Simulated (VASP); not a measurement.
Input of a VASP 6.6.1 run:

INCAR

```
SYSTEM = Si8HO16
PREC = Accurate
ENCUT = 520
EDIFF = 1E-6
ISMEAR = -1
SIGMA = 0.05
LREAL = Auto
LASPH = .TRUE.
NELM = 80
ALGO = Normal
ISIF = 2
LWAVE = .FALSE.
LCHARG = .FALSE.
GGA = PE
IBRION = 2
NSW = 80
EDIFFG = -0.03
NELECT = 128.0
KPAR = 2
```

Contents of KPOINTS:

```
regular mesh
0
G
  2 2 2
  0 0 0
```

The input POSCAR:

```
Si8HO16
1.0
   -4.1773000000     -4.1773000000      0.0000000000
    4.1773000000     -4.1773000000      0.0000000000
    0.0000000000      0.0000000000      5.3304000000
Si O H
8 16 1
Direct
    0.5000000000      0.5000000000      0.0000000000
    0.0000000000      0.5000000000      0.2500000000
    0.5000000000      0.5000000000      0.5000000000
    0.0000000000      0.5000000000      0.7500000000
    0.0000000000      0.0000000000      0.0000000000
    0.5000000000      0.0000000000      0.2500000000
    0.0000000000      0.0000000000      0.5000000000
    0.5000000000      0.0000000000      0.7500000000
    0.1941000000      0.5000000000      0.0000000000
    0.0000000000      0.1941000000      0.2500000000
    0.8059000000      0.5000000000      0.0000000000
    0.0000000000      0.8059000000      0.2500000000
    0.1941000000      0.5000000000      0.5000000000
    0.0000000000      0.1941000000      0.7500000000
    0.8059000000      0.5000000000      0.5000000000
    0.0000000000      0.8059000000      0.7500000000
    0.6941000000      0.0000000000      0.0000000000
    0.5000000000      0.6941000000      0.2500000000
    0.3059000000      0.0000000000      0.0000000000
    0.5000000000      0.3059000000      0.2500000000
    0.6941000000      0.0000000000      0.5000000000
    0.5000000000      0.6941000000      0.7500000000
    0.3059000000      0.0000000000      0.5000000000
    0.5000000000      0.3059000000      0.7500000000
    0.6495579000      0.7275744000      0.5064554000
```

Potentials or basis: VASP PAW PBE potentials, release 64 (Si, O, H).

Launch:

```sh
$ cat potpaw_PBE.64/Si/POTCAR potpaw_PBE.64/O/POTCAR potpaw_PBE.64/H/POTCAR > POTCAR
$ mpirun -np 2 vasp_std > vasp.out
```

Task: Estimate the energy gained by relaxing.

Result: 96.7 meV/atom.

Final structure:
```
Si O H
1.0
    -4.17730   -4.17730    0.00000
     4.17730   -4.17730    0.00000
     0.00000    0.00000    5.33040
Si O H
8 16 1
Direct
  0.49860 0.49554 0.00024
  0.99784 0.49991 0.24831
  0.48814 0.49147 0.50020
  0.99797 0.49988 0.75206
  0.99099 0.99947 0.00019
  0.48962 0.99657 0.24155
  0.01978 0.00498 0.50013
  0.48941 0.99673 0.75901
  0.19344 0.49139 0.00026
  0.98918 0.19429 0.25305
  0.80265 0.50370 0.00014
  0.00450 0.80652 0.25130
  0.18943 0.49201 0.50014
  0.98940 0.19428 0.74733
  0.79861 0.51652 0.50027
  0.00466 0.80650 0.74904
  0.68830 0.99124 0.00019
  0.48921 0.69083 0.25004
  0.29659 0.00410 0.00033
  0.50522 0.29767 0.25285
  0.69723 0.96660 0.50043
  0.48908 0.69087 0.75040
  0.31028 0.00316 0.50018
  0.50502 0.29772 0.74765
  0.72440 0.79563 0.50117
```

Caveat: the k points lie up to 0.59 Å⁻¹ apart; the cell carries a net charge on a neutralising background, which shifts energy and pressure.

The PBE relaxation behind this (25 atoms in its input) took 22 min of wall time on 2 MPI ranks of Intel Xeon Platinum 8488C (Sapphire Rapids). The host was shared, so the time is rough.
